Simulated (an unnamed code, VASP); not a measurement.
**Two plane-wave programs on Zn3CuS4**

```
CELL_PARAMETERS angstrom
0.00000 5.05574 5.05574
5.05574 0.00000 5.05574
5.05574 5.05574 0.00000
ATOMIC_POSITIONS crystal
Zn 0.50000 0.50000 0.50000
Zn 0.00000 0.00000 0.00000
Zn 0.25000 0.25000 0.25000
Cu 0.75000 0.75000 0.75000
S 0.87280 0.87280 0.87280
S 0.87280 0.87280 0.38161
S 0.87280 0.38161 0.87280
S 0.38161 0.87280 0.87280
```

Alike in both runs: functional PBE; k mesh 3 × 3 × 3; occupations gaussian, width 0.15 eV; collinear spin.

The unnamed code relaxed the structure, and its values are those at the end. VASP's run is a single point on that final structure, the one shown.

```csv
,VASP,unnamed code
version,VASP 6.6.1,unnamed code
potentials or method,"VASP PAW PBE potentials, release 64 (Zn, Cu, S)","scalar-relativistic, plane waves, PAW"
plane-wave cutoff (eV),520,420
valence electrons in the cell,71,79
```

```tsv
	VASP	unnamed code	unnamed code less VASP
gap on the k mesh at the Fermi level (eV)	none	none	-
pressure (GPa)	0.5	0.4	-0.06
net moment per atom (μB)	0.22	0.21	-0.003
size of the moment on the site where the two differ most (μB)	0.15	0.27	+0.114
```

Site moments also hang on the region over which each program counts them. A gap of «none» marks a metal or a gap that the smearing closes. VASP's potentials hold 71 valence electrons a cell and the unnamed code's 79, so a difference there can come from the potentials and not from the codes.

Time and hardware:

|  | unnamed code | VASP |
| --- | --- | --- |
| wall time | 84 s | not given |
| run on | 1 thread | 1 core |
| processor | Intel Xeon Platinum 8375C (Ice Lake) | AMD EPYC 9R45 (Zen 5) |
| launch command | `dft run input.yaml --threads 1 --pin off --max-ram 2560MiB --backend cpu --events-out ev --progress --plain --runs-dir out` | `mpirun -np 1 vasp_std > vasp.out` |

Each run was timed once on a host shared with other jobs, which can slow it. The unnamed code's time covers its whole relaxation, of 8 steps. The unnamed code was a development build. These times show the scale of the cost.
